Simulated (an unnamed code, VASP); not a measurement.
## ZnGaC4N4 in VASP and in the unnamed code

```
Zn Ga C N
1.0
     3.68017   -3.90841    0.00000
     3.68017    3.90841    0.00000
     0.00000    0.00000    7.41546
Zn Ga C N
1 1 4 4
Direct
  0.50000 0.50000 0.50000
  0.00000 0.00000 0.00000
  0.80536 0.80536 0.80598
  0.19464 0.19464 0.19402
  0.80536 0.80536 0.19402
  0.19464 0.19464 0.80598
  0.69432 0.69432 0.69323
  0.30568 0.30568 0.30677
  0.69432 0.69432 0.30677
  0.30568 0.30568 0.69323
```

Alike in both runs: functional PBE; k mesh 4 × 4 × 4; occupations gaussian, width 0.1 eV; no spin polarisation.

The unnamed code relaxed the structure, and its values are those at the end. VASP's run is a single point on that final structure, the one shown.

|  | VASP | unnamed code |
| --- | --- | --- |
| version | VASP 6.6.1 | unnamed code |
| potentials or method | VASP PAW PBE potentials, release 64 (Zn, Ga_d, C, N) | scalar-relativistic, plane waves, PAW |
| plane-wave cutoff (eV) | 520 | 420 |
| valence electrons in the cell | 61 | 61 |

VASP gave:

| Property | Result |
| --- | --- |
| gap on the k mesh at the Fermi level (eV) | none |
| pressure (GPa) | 0.4 |
| rms of the force components (eV/Å) | 0.195 |

Task: What did the unnamed code give for the same quantities?

Result: gap on the k mesh at the Fermi level (eV): none; pressure (GPa): 0.0; rms of the force components (eV/Å): 0.002.

A gap of «none» marks a metal or a gap that the smearing closes. One of these differences is far larger than is usual between the two programs; its cause wasn't traced. With one functional, cell and mesh, what is left measures potentials, basis and numerics.

Noted on VASP's run: the standard files for N, O and F lose accuracy on very short bonds.

Cost of the runs:

- unnamed code: 48 s of wall time on 1 thread of an Intel Xeon 6975P-C (Granite Rapids), started by `dft run input.yaml --threads 1 --pin off --max-ram 2560MiB --backend cpu --events-out ev --progress --plain --runs-dir out`.

Each run was timed once on a host shared with other jobs, which can slow it. The unnamed code's time covers its whole relaxation, of 8 steps. The unnamed code was a development build.
